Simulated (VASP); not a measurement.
# H3OF in VASP: notebook

The runs below take H3OF through single point, with PBE+D3(BJ).

All numbers are computed with VASP 6.6.1; they aren't measurements. Logs are shortened: lines on timing, memory, paths and dates and some standing lists are left out, and cuts for length are marked.

**1. The cell of the first run**

The cell holds an amorphous packing of atoms, 25 atoms: a = 6.350 Å, b = 6.350 Å, c = 6.350 Å, α = 90.00°, β = 90.00°, γ = 90.00°.

**2. Single point, PBE+D3(BJ)**

INCAR reads:

```
SYSTEM = H3OF
  ALGO = Normal
  EDIFF = 1E-6
  ENCUT = 520
  GGA = PE
  ISIF = 2
  ISMEAR = -1
  IVDW = 12
  LASPH = .TRUE.
  LCHARG = .FALSE.
  LREAL = Auto
  LWAVE = .FALSE.
  NBANDS = 58
  NELM = 100
  PREC = Accurate
  SIGMA = 0.05
```

KPOINTS reads:

```
k-points
0
G
  1 1 1
  0 0 0
```

POSCAR reads:

```
H3OF
1.0
    6.3496040000      0.0000000000      0.0000000000
    0.0000000000      6.3496040000      0.0000000000
    0.0000000000      0.0000000000      6.3496040000
F H O
5 15 5
Direct
    0.2721902027      0.0921947258      0.9363576059
    0.5314189672     -0.0524757134      0.7182652650
    0.8866379699      0.2084539445      1.1357401186
    0.9564218493      0.2843326922      0.7673706896
    0.5013226022      0.2784110631      0.2916717326
    0.3904180481      0.0486959502      0.8489190822
    0.4959521885     -0.1187475628      0.5773430910
    0.9142459908      0.2328334176      0.9824392198
    0.9528468232      0.1641677182      0.6438039286
    0.6446228773      0.2675599927      0.2441097114
    0.0674687744      0.5393092231      0.7284233788
    0.1577893677      0.7644256240      0.8298312777
    0.0470895508      0.6515996903      0.1267165637
    0.1855706277      0.4596507121      0.1220863537
    0.6477726800      0.7872301958      1.1043050874
    0.8086331053      0.7740482714      0.9032846773
    0.9487835777      1.0529948009      0.3862445595
    1.0185989551      0.9098677650      0.5744452725
    0.4328616399      0.9643908502      0.2849784018
    0.3752674970      0.7394319394      0.2848996567
    0.1052821562      0.6899012915      0.7019492869
    0.1870825330      0.6069984837      0.1653646432
    0.7800328965      0.7293998177      1.0497347551
    0.9153484217      1.0137167609      0.5260328046
    0.4734468480      0.8321936297      0.3575498567
```

Potentials or basis: VASP PAW PBE potentials, release 64 (F, H, O).

Launch:

```console
$ cat potpaw_PBE.64/F/POTCAR potpaw_PBE.64/H/POTCAR potpaw_PBE.64/O/POTCAR > POTCAR
$ mpirun -np 1 vasp_gam > vasp.out
```

OUTCAR:

```text
SYSTEM = H3OF
   EDIFF = 1E-6
   ENCUT = 520
   GGA = PE
   ISIF = 2
   ISMEAR = -1
   IVDW = 12
   LASPH = .TRUE.
   LREAL = Auto
   NELM = 100
   PREC = Accurate
 IVDW          = 12

 ion  position               nearest neighbor table
   1  0.272  0.092  0.936-   6 0.97
   2  0.531  0.948  0.718-   7 1.01   6 1.38
   3  0.887  0.208  0.136-   8 1.00
   4  0.956  0.284  0.767-   9 1.09
   5  0.501  0.278  0.292-  10 0.96
   6  0.390  0.049  0.849-   1 0.97   2 1.38
   7  0.496  0.881  0.577-   2 1.01
   8  0.914  0.233  0.982-   3 1.00
   9  0.953  0.164  0.644-   4 1.09  24 1.24
  10  0.645  0.268  0.244-   5 0.96
  11  0.067  0.539  0.728-  21 1.00
  12  0.158  0.764  0.830-  21 1.00
  13  0.047  0.652  0.127-  22 0.96
  14  0.186  0.460  0.122-  22 0.98
  15  0.648  0.787  0.104-  23 0.98
  16  0.809  0.774  0.903-  23 0.99
  17  0.949  0.053  0.386-  24 0.95
  18  0.019  0.910  0.574-  24 0.98
  19  0.433  0.964  0.285-  25 0.99
  20  0.375  0.739  0.285-  25 0.97
  21  0.105  0.690  0.702-  12 1.00  11 1.00
  22  0.187  0.607  0.165-  13 0.96  14 0.98
  23  0.780  0.729  0.050-  15 0.98  16 0.99
  24  0.915  0.014  0.526-  17 0.95  18 0.98   9 1.24
  25  0.473  0.832  0.358-  20 0.97  19 0.99

  LATTYP: Found a simple cubic cell.
 ALAT       =     6.3496040000

  Lattice vectors:

 A1 = (   6.3496040000,   0.0000000000,   0.0000000000)
 A2 = (   0.0000000000,   6.3496040000,   0.0000000000)
 A3 = (   0.0000000000,   0.0000000000,   6.3496040000)

Analysis of symmetry for initial positions (statically):
=====================================================================
 Subroutine PRICEL returns:
 Original cell was already a primitive cell.

 Routine SETGRP: Setting up the symmetry group for a
 simple cubic supercell.

 Subroutine GETGRP returns: Found  1 space group operations
 (whereof  1 operations were pure point group operations)
 out of a pool of 48 trial point group operations.

The static configuration has the point symmetry C_1 .

Analysis of symmetry for dynamics (positions and initial velocities):
=====================================================================
 Subroutine PRICEL returns:
 Original cell was already a primitive cell.

 Routine SETGRP: Setting up the symmetry group for a
 simple cubic supercell.

 Subroutine GETGRP returns: Found  1 space group operations
 (whereof  1 operations were pure point group operations)
 out of a pool of 48 trial point group operations.

The dynamic configuration has the point symmetry C_1 .

 Subroutine INISYM returns: Found  1 space group operations
 (whereof  1 operations are pure point group operations),
 and found     1 'primitive' translations

----------------------------------------------------------------------------------------

                                     Primitive cell

  volume of cell :     256.0000

  direct lattice vectors                    reciprocal lattice vectors
     6.349604000  0.000000000  0.000000000     0.157490136  0.000000000  0.000000000
     0.000000000  6.349604000  0.000000000     0.000000000  0.157490136  0.000000000
     0.000000000  0.000000000  6.349604000     0.000000000  0.000000000  0.157490136

  length of vectors
     6.349604000  6.349604000  6.349604000     0.157490136  0.157490136  0.157490136

  position of ions in fractional coordinates (direct lattice)
     0.272190203  0.092194726  0.936357606
     0.531418967  0.947524287  0.718265265
     0.886637970  0.208453945  0.135740119
     0.956421849  0.284332692  0.767370690
     0.501322602  0.278411063  0.291671733
     0.390418048  0.048695950  0.848919082
[... 17 lines left out ...]
     0.915348422  0.013716761  0.526032805
     0.473446848  0.832193630  0.357549857

  ion indices of the primitive-cell ions
   primitive index   ion index
                 1           1
                 2           2
                 3           3
                 4           4
                 5           5
                 6           6
[... 17 lines left out ...]
                24          24
                25          25

----------------------------------------------------------------------------------------

 KPOINTS: k-points

Automatic generation of k-mesh.
 Grid dimensions read from file:
 generate k-points for:    1    1    1

 Generating k-lattice:

  Cartesian coordinates                     Fractional coordinates (reciprocal lattice)
     0.157490136  0.000000000  0.000000000     1.000000000  0.000000000  0.000000000
     0.000000000  0.157490136  0.000000000     0.000000000  1.000000000  0.000000000
     0.000000000  0.000000000  0.157490136     0.000000000  0.000000000  1.000000000

  Length of vectors
     0.157490136  0.157490136  0.157490136

  Shift w.r.t. Gamma in fractional coordinates (k-lattice)
     0.000000000  0.000000000  0.000000000

 Subroutine IBZKPT returns following result:
 ===========================================

 Found      1 irreducible k-points:

 Following reciprocal coordinates:
            Coordinates               Weight
  0.000000  0.000000  0.000000      1.000000
   k-points           NKPTS =      1   k-points in BZ     NKDIM =      1   number of bands    NBANDS=     58
   number of dos      NEDOS =    301   number of ions     NIONS =     25
   total plane-waves  NPLWV = 110592
   dimension x,y,z NGX =    48 NGY =   48 NGZ =   48
   dimension x,y,z NGXF=    96 NGYF=   96 NGZF=   96
   ions per type =               5  15   5
   NGX,Y,Z   is equivalent  to a cutoff of  12.57, 12.57, 12.57 a.u.
   NGXF,Y,Z  is equivalent  to a cutoff of  25.13, 25.13, 25.13 a.u.
 SYSTEM =  H3OF
   PREC   = accura    normal or accurate (medium, high low for compatibility)
   ISTART =      0    job   : 0-new  1-cont  2-samecut
   ICHARG =      2    charge: 1-file 2-atom 10-const
   ISPIN  =      1    spin polarized calculation?
   LNONCOLLINEAR =      F non collinear calculations
   LSORBIT =      F    spin-orbit coupling
   LASPH  =      T    aspherical Exc in radial PAW
   ENCUT  =  520.0 eV  38.22 Ry    6.18 a.u.  11.81 11.81 11.81*2*pi/ulx,y,z
   NELM   =    100;   NELMIN=  2; NELMDL= -5     # of ELM steps
   EDIFF  = 0.1E-05   stopping-criterion for ELM
   LREAL  =      T    real-space projection
   EDIFFG = 0.1E-04   stopping-criterion for IOM
   NSW    =      0    number of steps for IOM
   IBRION =     -1    ionic relax: 0-MD 1-quasi-New 2-CG
   NFREE  =      0    steps in history (QN), initial steepest desc. (CG)
   ISIF   =      2    stress and relaxation
   ISYM   =      2    0-nonsym 1-usesym 2-fastsym
   POTIM  = 0.5000    time-step for ionic-motion
   TEBEG  =    0.0;   TEEND  =   0.0 temperature during run
   PSTRESS=    0.0 pullay stress
   NELECT =      80.0000    total number of electrons
   NUPDOWN=      -1.0000    fix difference up-down
   EMIN   =  10.00;   EMAX   =-10.00  energy-range for DOS
   EFERMI =   0.00;   METHOD = LEGACY
   ISMEAR =    -1;   SIGMA  =   0.05  broadening in eV -4-tet -1-fermi 0-gaus
   EFERMI_NEDOS =   21; number of points for ismear=-14 and -15
   IALGO  =     38    algorithm
   IMIX   =      4    mixing-type and parameters
     AMIX     =   0.40;   BMIX     =  1.00
     AMIX_MAG =   1.60;   BMIX_MAG =  1.00
  volume/ion in A,a.u.               =      10.24        69.10
  Fermi-wavevector in a.u.,A,eV,Ry     =   1.110942  2.099377 16.792214  1.234193
  Thomas-Fermi vector in A             =   2.247500
   LORBIT       =      0    0 simple, 1 ext, 2 COOP (PROOUT), +10 PAW based schemes
   GGA     = PE    functional components
   LHFCALC =     F    Hartree Fock is set to
   AEXX    =    0.0000 exact exchange contribution
   IVDW    =    12    specifies the selected vdW correction
   LEPSILON=     F    determine dielectric tensor
   LRPA    =     F    only Hartree local field effects (RPA)
 non-spin polarized calculation
  energy-cutoff  :      520.00
  volume of cell :      256.00
 maximum number of plane-waves:      3466
 NGX is ok and might be reduce to    48
   NGX = 23   NGY = 23   NGZ = 23

 number of electron      79.9999958 magnetization

 Free energy of the ion-electron system (eV)
  ---------------------------------------------------
  ext. energy  EPLUGINS =         0.00000000
  ---------------------------------------------------
  free energy    TOTEN  =      -114.26965321 eV

  energy without entropy =     -114.26965321  energy(sigma->0) =     -114.26965321

 E-fermi :  -2.5617     XC(G=0):  -6.9745

 val. band max:       -3.8318463034   @ k =   0.0000   0.0000   0.0000
 cond. band min:       1.3387659120   @ k =   0.0000   0.0000   0.0000
 fundamental gap:      5.1706122154
 Fermi energy:        -2.5617208621

 k-point     1 :       0.0000    0.0000    0.0000
  band No.  band energies     occupation
      1     -26.7199      2.00000
      2     -26.6095      2.00000
      3     -26.1598      2.00000
      4     -25.7976      2.00000
      5     -25.5545      2.00000
      6     -23.6735      2.00000
[... 44 lines left out ...]
     51       7.3935      0.00000
     52       7.5407      0.00000
 [bands above 52 left out]

------------------------ aborting loop because EDIFF is reached ----------------------------------------

 Edisp (eV)   -0.81959

 E8    (eV) :    -0.1677

  FORCE on cell =-STRESS in cart. coord.  units (eV):
  Direction    XX          YY          ZZ          XY          YZ          ZX
  --------------------------------------------------------------------------------------
  -------------------------------------------------------------------------------------
  Total       2.89414     1.21391     1.72711    -1.52936    -0.02596    -0.21840
  in kB      18.11296     7.59725    10.80913    -9.57149    -0.16246    -1.36688
  external pressure =       12.17 kB  Pullay stress =        0.00 kB

 VOLUME and BASIS-vectors are now :
 -----------------------------------------------------------------------------
  energy-cutoff  :      520.00
  volume of cell :      256.00
      direct lattice vectors                 reciprocal lattice vectors
     6.349604000  0.000000000  0.000000000     0.157490136  0.000000000  0.000000000
     0.000000000  6.349604000  0.000000000     0.000000000  0.157490136  0.000000000
     0.000000000  0.000000000  6.349604000     0.000000000  0.000000000  0.157490136

 POSITION                                       TOTAL-FORCE (eV/Angst)
 -----------------------------------------------------------------------------------
      1.72830      0.58540      5.94550        -0.350786     -0.003535      0.669109
      3.37430      6.01640      4.56070         0.484700     -0.223919      0.099480
      5.62980      1.32360      0.86190        -0.171167      0.097196      0.167009
      6.07290      1.80540      4.87250        -0.050622      0.908255      0.532238
      3.18320      1.76780      1.85200         0.352912     -0.104975     -0.012134
      2.47900      0.30920      5.39030         0.035643     -0.126407     -0.310519
[... 17 lines left out ...]
      5.81210      0.08710      3.34010        -0.099143      0.523025      1.130716
      3.00620      5.28410      2.27030         0.197389      1.546568     -0.443412
 -----------------------------------------------------------------------------------
    total drift:                                0.000091      0.006645      0.003197

  FREE ENERGIE OF THE ION-ELECTRON SYSTEM (eV)
  ---------------------------------------------------
  free  energy   TOTEN  =      -115.0892384263 eV

  energy  without entropy=     -115.0892384263  energy(sigma->0) =     -115.08923843
```

It took 24 s on 1 thread of Intel Xeon Platinum 8488C (Sapphire Rapids), shared host; peak memory 0.3 GiB.

Results:

| Item | Value |
| --- | --- |
| Free energy | -115.0892 eV |
| Pressure | 1.2 GPa |
| Largest force | 1.908 eV/Å |
| Band gap on the k mesh | 5.17 eV |
| Dispersion energy per atom | -0.033 eV |

Forces in eV/Å, atoms in the order of the input:
```
F   -0.351 -0.004  0.669
F    0.485 -0.224  0.099
F   -0.171  0.097  0.167
F   -0.051  0.908  0.532
F    0.353 -0.105 -0.012
H    0.036 -0.126 -0.311
H   -0.058 -0.015 -0.607
H    0.010 -0.023 -0.177
H   -0.607 -0.359 -0.078
H   -0.153  0.115 -0.156
H    0.220  0.864  0.126
H   -0.164 -1.172 -0.579
H   -1.186  0.619  0.205
H    0.534 -0.019  0.262
H    0.472 -0.054 -0.169
H   -0.720 -0.106  0.701
H    0.293  0.355 -1.852
H    0.153 -1.344  0.054
H    0.472  0.185  0.639
H   -1.011 -1.481  0.136
O    0.167  0.600  0.536
O    0.567 -0.712 -0.238
O    0.612 -0.068 -0.634
O   -0.099  0.523  1.131
O    0.197  1.547 -0.443
```

Caveat: the k points lie up to 0.99 Å⁻¹ apart.

(Part 1 of 2 ends here.)
